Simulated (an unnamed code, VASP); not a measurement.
## One calculation of Ta, two programs

```xyz
4
Lattice="2.9382 0.0000 0.0000 -1.4691 2.5446 0.0000 0.0000 0.0000 10.0568" Properties=species:S:1:pos:R:3 pbc="T T T"
Ta   -1.4691    2.5446   10.0568
Ta   -1.4691    2.5446    5.0284
Ta    0.0000    1.6964    2.5142
Ta    1.4691    0.8482    7.5426
```

Alike in both runs: functional PBE; k mesh 12 × 12 × 4; occupations fermi-dirac, width 0.1 eV; no spin polarisation.

The unnamed code relaxed the structure, and its values are those at the end. VASP's run is a single point on that final structure, the one shown.

|  | VASP | unnamed code |
| --- | --- | --- |
| version | VASP 6.6.1 | unnamed code |
| potentials or method | VASP PAW PBE potentials, release 64 (Ta_pv) | plane waves (420 eV) with PAW, scalar-relativistic |
| plane-wave cutoff (eV) | 520 | 420 |
| valence electrons in the cell | 44 | 52 |

```tsv
	VASP	unnamed code	unnamed code less VASP
pressure (GPa)	0.0	0.0	-0.03
```

VASP's potentials hold 44 valence electrons a cell and the unnamed code's 52, so a difference there can come from the potentials and not from the codes.

Neither program's run includes spin-orbit coupling.

Time and hardware:

- unnamed code: 81 s of wall time on 1 thread of an Intel Xeon Platinum 8259CL (Skylake/Cascade Lake), started by `dft run input.yaml --threads 1 --pin off --max-ram 3584MiB --backend cpu --events-out ev --progress --plain --runs-dir out`.

Each run was timed once on a shared host, so it is rough. The unnamed code's time covers its whole relaxation, of 9 steps. The unnamed code was a development build. These times show the scale of the cost.
